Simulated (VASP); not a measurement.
# TaN (Fm-3m) in VASP: notebook, part 2 of 2

VASP 6.6.1. The steps go on from the part before.

### 3 Single point, PBEsol (equal strain along all axes, cell held: -3.0 %)

Contents of INCAR:

```
SYSTEM = TaN
  PREC = Accurate
  ENCUT = 520
  EDIFF = 1E-7
  ISMEAR = 0
  SIGMA = 0.1
  LREAL = .FALSE.
  LASPH = .TRUE.
  NELM = 100
  ALGO = Normal
  ISIF = 2
  LWAVE = .FALSE.
  LCHARG = .FALSE.
  GGA = PS
  NBANDS = 24
```

Contents of KPOINTS:

```
Automatic mesh
0
G
  16 16 12
  0 0 0
```

Contents of POSCAR:

```
TaN
1.0
    2.1222093604      2.1222093604      0.0000000000
   -2.1222093604      2.1222093604      0.0000000000
    0.0000000000      0.0000000000      4.2444187207
Ta N
2 2
Direct
    0.5000000000      0.5000000000      0.0000000000
    0.0000000000      0.0000000000      0.5000000000
    0.0000000000      0.0000000000      0.0000000000
    0.5000000000      0.5000000000      0.5000000000
```

Potentials or basis: VASP PAW PBE potentials, release 64 (Ta_pv, N).

Launch:

```sh
$ cat potpaw_PBE.64/Ta_pv/POTCAR potpaw_PBE.64/N/POTCAR > POTCAR
$ mpirun -np 1 vasp_std > vasp.out
```

OUTCAR:

```text
SYSTEM = TaN
   PREC = Accurate
   ENCUT = 520
   EDIFF = 1E-7
   ISMEAR = 0
   LREAL = .FALSE.
   LASPH = .TRUE.
   NELM = 100
   ISIF = 2
   GGA = PS

 ion  position               nearest neighbor table
   1  0.500  0.500  0.000-   4 2.12   4 2.12   3 2.12   3 2.12   3 2.12   3 2.12   2 3.00   2 3.00
                             2 3.00   2 3.00   2 3.00   2 3.00   2 3.00   2 3.00
   2  0.000  0.000  0.500-   3 2.12   3 2.12   4 2.12   4 2.12   4 2.12   4 2.12   1 3.00   1 3.00
                             1 3.00   1 3.00   1 3.00   1 3.00   1 3.00   1 3.00
   3  0.000  0.000  0.000-   2 2.12   2 2.12   1 2.12   1 2.12   1 2.12   1 2.12
   4  0.500  0.500  0.500-   1 2.12   1 2.12   2 2.12   2 2.12   2 2.12   2 2.12

  LATTYP: Found a simple tetragonal cell.
 ALAT       =     3.0012572597
 C/A-ratio  =     1.4142135623

  Lattice vectors:

 A1 = (   2.1222093604,   2.1222093604,   0.0000000000)
 A2 = (  -2.1222093604,   2.1222093604,   0.0000000000)
 A3 = (   0.0000000000,   0.0000000000,   4.2444187207)

Analysis of symmetry for initial positions (statically):
=====================================================================
 Subroutine PRICEL returns following result:

  LATTYP: Found a face centered cubic cell.
 ALAT       =     4.2444187207

  Lattice vectors:

 A1 = (   0.0000000000,  -2.1222093604,  -2.1222093603)
 A2 = (   2.1222093604,   0.0000000000,  -2.1222093603)
 A3 = (   2.1222093604,  -2.1222093604,   0.0000000000)

   2 primitive cells build up your supercell.

 Routine SETGRP: Setting up the symmetry group for a
 simple tetragonal supercell.

 Subroutine GETGRP returns: Found 16 space group operations
 (whereof 16 operations were pure point group operations)
 out of a pool of 16 trial point group operations.

The static configuration has the point symmetry D_4h.

Analysis of symmetry for dynamics (positions and initial velocities):
=====================================================================
 Subroutine PRICEL returns following result:

  LATTYP: Found a face centered cubic cell.
 ALAT       =     4.2444187207
[... 132 lines left out ...]
   EFERMI_NEDOS =   21; number of points for ismear=-14 and -15
   IALGO  =     38    algorithm
   IMIX   =      4    mixing-type and parameters
     AMIX     =   0.40;   BMIX     =  1.00
     AMIX_MAG =   1.60;   BMIX_MAG =  1.00
  volume/ion in A,a.u.               =       9.56        64.50
  Fermi-wavevector in a.u.,A,eV,Ry     =   1.542825  2.915516 32.386060  2.380308
  Thomas-Fermi vector in A             =   2.648575
   LORBIT       =      0    0 simple, 1 ext, 2 COOP (PROOUT), +10 PAW based schemes
   GGA     = PS    functional components
   LHFCALC =     F    Hartree Fock is set to
   AEXX    =    0.0000 exact exchange contribution
   IVDW    =     0    specifies the selected vdW correction
   LEPSILON=     F    determine dielectric tensor
   LRPA    =     F    only Hartree local field effects (RPA)
 non-spin polarized calculation
 Gauss-broadening in eV      SIGMA  =   0.10
  energy-cutoff  :      520.00
  volume of cell :       38.23
 maximum number of plane-waves:      1056
 NGX is ok and might be reduce to    24

 number of electron      31.9999992 magnetization

 Free energy of the ion-electron system (eV)
  ---------------------------------------------------
  ext. energy  EPLUGINS =         0.00000000
  ---------------------------------------------------
  free energy    TOTEN  =       -45.97242041 eV

  energy without entropy =      -45.96348831  energy(sigma->0) =      -45.96795436

 E-fermi :  10.6092     XC(G=0): -14.1845

 val. band max:       10.6089075444   @ k =   0.3125   0.1875   0.2500
 cond. band min:      10.6093746906   @ k =   0.3125   0.0625   0.0833
 fundamental gap:      0.0004671462
 Fermi energy:        10.6091657551

 k-point     1 :       0.0000    0.0000    0.0000
  band No.  band energies     occupation
      1     -25.9474      2.00000
      2     -25.2927      2.00000
      3     -25.2927      2.00000
      4     -24.8745      2.00000
      5     -24.8744      2.00000
      6     -24.8744      2.00000
[... 637 lines left out ...]
     23      17.8108      0.00000
     24      17.8108      0.00000

 [... further k-points ...]
[... 5 lines left out ...]
  --------------------------------------------------------------------------------------
  -------------------------------------------------------------------------------------
  Total        9.8910610      9.8910610      9.9372695      0.0000000      0.0000000      0.0000000
  in kB      414.5040668    414.5040668    416.4405214      0.0000000      0.0000000      0.0000000
  external PRESSURE =     415.1495517 kB  Pullay stress =       0.0000000 kB

 VOLUME and BASIS-vectors are now :
 -----------------------------------------------------------------------------
  energy-cutoff  :      520.00
  volume of cell :       38.23
      direct lattice vectors                 reciprocal lattice vectors
     2.122209360  2.122209360  0.000000000     0.235603522  0.235603522  0.000000000
    -2.122209360  2.122209360  0.000000000    -0.235603522  0.235603522  0.000000000
     0.000000000  0.000000000  4.244418721     0.000000000  0.000000000  0.235603522

 POSITION                                       TOTAL-FORCE (eV/Angst)
 -----------------------------------------------------------------------------------
      0.00000      2.12221      0.00000         0.000000      0.000000     -0.000000
      0.00000      0.00000      2.12221        -0.000000     -0.000000      0.000000
      0.00000      0.00000      0.00000         0.000000     -0.000000      0.000000
      0.00000      2.12221      2.12221        -0.000000      0.000000      0.000000
 -----------------------------------------------------------------------------------
    total drift:                                0.000000     -0.000000     -0.000000

  FREE ENERGIE OF THE ION-ELECTRON SYSTEM (eV)
  ---------------------------------------------------
  free  energy   TOTEN  =       -45.9724204117 eV

  energy  without entropy=      -45.9634883077  energy(sigma->0) =      -45.96795436
```

OSZICAR:

```text
N       E                     dE             d eps       ncg     rms          rms(c)
DAV:   1     0.260675510142E+03    0.26068E+03   -0.17505E+04 15120   0.145E+03
DAV:   2    -0.386026164421E+02   -0.29928E+03   -0.28496E+03 18072   0.417E+02
DAV:   3    -0.514726940106E+02   -0.12870E+02   -0.12665E+02 18928   0.823E+01
DAV:   4    -0.516134335556E+02   -0.14074E+00   -0.14049E+00 16992   0.886E+00
DAV:   5    -0.516150644875E+02   -0.16309E-02   -0.16305E-02 19288   0.789E-01    0.431E+01
DAV:   6    -0.461537869798E+02    0.54613E+01   -0.19104E+01 17928   0.323E+01    0.191E+01
DAV:   7    -0.460269412172E+02    0.12685E+00   -0.81656E-01 16448   0.677E+00    0.106E+01
DAV:   8    -0.459783346811E+02    0.48607E-01   -0.14477E-01 18808   0.264E+00    0.131E+00
DAV:   9    -0.459726222634E+02    0.57124E-02   -0.17767E-02 18248   0.802E-01    0.187E-01
DAV:  10    -0.459725059434E+02    0.11632E-03   -0.13549E-03 18240   0.363E-01    0.106E-01
DAV:  11    -0.459724203315E+02    0.85612E-04   -0.26402E-04 18472   0.115E-01    0.596E-03
DAV:  12    -0.459724210898E+02   -0.75833E-06   -0.14478E-05 16560   0.295E-02    0.532E-03
DAV:  13    -0.459724204609E+02    0.62891E-06   -0.33619E-07 16592   0.380E-03    0.475E-03
DAV:  14    -0.459724204117E+02    0.49158E-07   -0.49034E-08  8824   0.199E-03
   1 F= -.45972420E+02 E0= -.45967954E+02  d E =-.893210E-02
```

Run time: 1.8 min. Hardware: 1 thread of Intel Xeon Platinum 8559C (Emerald Rapids), shared host; peak memory 0.34 GiB.

Results:

* Free energy: -45.9724 eV
* Pressure: 41.5 GPa
* Band gap on the k mesh: zero (bands 16 and 17 overlap by 4.71 eV)

Levels at points of the mesh, in eV from the Fermi level:
```
           k point  band 12  band 13  band 14  band 15  band 16  band 17  band 18  band 19  band 20  band 21
(0.00, 0.00, 0.00)    -4.83    -4.08    -4.08    -4.08    -2.44    -2.44    -2.44     0.06     0.06     2.47
(0.50, 0.00, 0.00)    -7.96    -7.12    -7.12     0.46     0.46     0.73     0.73     2.06     2.06     3.64
(0.50, 0.50, 0.00)    -6.27    -4.83    -4.83    -4.83    -4.83     2.47     2.47     4.22     4.22     4.22
(0.00, 0.00, 0.50)    -5.24    -5.24    -5.24    -4.74    -4.74     1.14     1.14     1.92     1.92     1.92
(0.50, 0.00, 0.50)    -8.38    -8.38    -8.38     2.27     2.27     2.27     2.27     2.38     2.38     4.18
(0.50, 0.50, 0.50)    -7.16    -7.16    -7.16    -0.20    -0.20    -0.20    -0.20     4.24     4.24     5.08
```

Caveat: the cell differs from its parent crystal (equal strain along all axes, cell held: -3.0 %); the cell stands under pressure; the PAW data sets were made with another functional, which shifts forces and pressure a little; spin-orbit coupling is left out, which moves the levels of the heavy elements.

### 4 Single point, PBEsol (equal strain along all axes, cell held: -1.5 %)

Contents of INCAR:

```
PREC = Accurate
ENCUT = 520
EDIFF = 1E-7
ISMEAR = 0
SIGMA = 0.1
LREAL = F
LASPH = T
NELM = 80
ALGO = Normal
ISIF = 2
LWAVE = F
LCHARG = F
GGA = PS
NBANDS = 24
```

Contents of KPOINTS:

```
Automatic mesh
0
Gamma
  16 16 12
```

Contents of POSCAR:

```
TaN
1.0
    2.1550270309      2.1550270309      0.0000000000
   -2.1550270309      2.1550270309      0.0000000000
    0.0000000000      0.0000000000      4.3100540618
Ta N
2 2
Direct
    0.5000000000      0.5000000000      0.0000000000
    0.0000000000      0.0000000000      0.5000000000
    0.0000000000      0.0000000000      0.0000000000
    0.5000000000      0.5000000000      0.5000000000
```

Launch:

```sh
$ cat potpaw_PBE.64/Ta_pv/POTCAR potpaw_PBE.64/N/POTCAR > POTCAR
$ mpirun -np 1 vasp_std > vasp.out
```

Run time: 2.2 min. Hardware: 1 thread of Intel Xeon Platinum 8559C (Emerald Rapids), shared host; peak memory 0.35 GiB.

It converged, with:

| Item | Value |
| --- | --- |
| Free energy | -46.3104 eV |
| Pressure | 19.2 GPa |
| Band gap on the k mesh | zero (bands 16 and 17 overlap by 4.41 eV) |

Levels at points of the mesh, in eV from the Fermi level:
| k point | band 14 | band 15 | band 16 | band 17 | band 18 | band 19 |
| --- | --- | --- | --- | --- | --- | --- |
| (0.00, 0.00, 0.00) | -3.96 | -3.96 | -2.30 | -2.30 | -2.30 | 0.05 |
| (0.50, 0.00, 0.00) | -6.91 | 0.44 | 0.44 | 0.70 | 0.70 | 1.91 |
| (0.50, 0.50, 0.00) | -4.74 | -4.74 | -4.74 | 2.30 | 2.30 | 3.93 |
| (0.00, 0.00, 0.50) | -5.08 | -4.46 | -4.46 | 1.06 | 1.06 | 1.80 |
| (0.50, 0.00, 0.50) | -8.03 | 2.11 | 2.11 | 2.11 | 2.11 | 2.22 |
| (0.50, 0.50, 0.50) | -7.00 | -0.19 | -0.19 | -0.19 | -0.19 | 3.95 |

Caveat: the cell differs from its parent crystal (equal strain along all axes, cell held: -1.5 %); the cell stands under pressure; the PAW data sets were made with another functional, which shifts forces and pressure a little; spin-orbit coupling is left out, which moves the levels of the heavy elements.

### 5 Single point, PBEsol

This run uses another cell than the first one, of 10.47 Å³/atom.

Contents of INCAR:

```
PREC     = Accurate       # precision mode
ENCUT    = 520            # plane-wave cutoff, eV
EDIFF    = 1E-6           # SCF threshold, eV
ISMEAR   = 0              # smearing method
SIGMA    = 0.1            # smearing width, eV
LREAL    = False          # projectors in reciprocal space
LASPH    = True           # aspherical terms in the spheres
NELM     = 60             # most SCF steps
ALGO     = Normal         # electronic algorithm
ISIF     = 2              # what is computed and relaxed
LWAVE    = False          # write WAVECAR
LCHARG   = False          # write CHGCAR
GGA      = PS             # functional
NBANDS   = 24             # bands
```

KPOINTS is that of step 4.

Contents of POSCAR:

```
TaN
1.0
    2.1878447014      2.1878447014      0.0000000000
   -2.1878447014      2.1878447014      0.0000000000
    0.0000000000      0.0000000000      4.3756894028
Ta N
2 2
Direct
    0.5000000000      0.5000000000      0.0000000000
    0.0000000000      0.0000000000      0.5000000000
    0.0000000000      0.0000000000      0.0000000000
    0.5000000000      0.5000000000      0.5000000000
```

Launch:

```sh
$ cat potpaw_PBE.64/Ta_pv/POTCAR potpaw_PBE.64/N/POTCAR > POTCAR
$ mpirun -np 1 vasp_std > vasp.out
```

Wall time 2.4 min (1 thread of Intel Xeon Platinum 8559C (Emerald Rapids), shared host); peak memory 0.37 GiB.

It converged, with:

```yaml
Free_energy: -46.4247 eV
Pressure: 1.0 GPa
Band_gap_on_the_k_mesh: zero (bands 16 and 17 overlap by 4.13 eV)
```

Levels at points of the mesh, in eV from the Fermi level:
```tsv
k point	band 14	band 15	band 16	band 17	band 18	band 19
(0.00, 0.00, 0.00)	-3.83	-3.83	-2.16	-2.16	-2.16	0.04
(0.50, 0.00, 0.00)	-6.70	0.42	0.42	0.67	0.67	1.78
(0.50, 0.50, 0.00)	-4.64	-4.64	-4.64	2.15	2.15	3.66
(0.00, 0.00, 0.50)	-4.93	-4.20	-4.20	0.99	0.99	1.69
(0.50, 0.00, 0.50)	-7.68	1.96	1.96	1.96	1.96	2.07
(0.50, 0.50, 0.50)	-6.83	-0.18	-0.18	-0.18	-0.18	3.67
```

Caveat: the PAW data sets were made with another functional, which shifts forces and pressure a little; spin-orbit coupling is left out, which moves the levels of the heavy elements.

### 6 Overview

| cell | gap on the mesh (eV) | pressure (GPa) |
| --- | --- | --- |
| a = 2.955, b = 2.955, c = 4.179 Å, 4 atoms | none | 68.9 |
| a = 3.001, b = 3.001, c = 4.244 Å, 4 atoms | none | 41.5 |
| a = 3.048, b = 3.048, c = 4.310 Å, 4 atoms | none | 19.2 |
| a = 3.094, b = 3.094, c = 4.376 Å, 4 atoms | none | 1.0 |

Alike in all rows: task single point; level PBEsol; potentials or basis VASP PAW PBE potentials, release 64 (Ta_pv, N); no spin polarisation; k mesh 16 × 16 × 12; cutoff (eV) 520; smearing gaussian 0.1 eV.

Caveats: the PAW data sets were made with another functional, which shifts forces and pressure a little; spin-orbit coupling is left out, which moves the levels of the heavy elements; the cell stands under pressure (at least some runs).

Absolute energies hang on the potentials; compare differences alone.
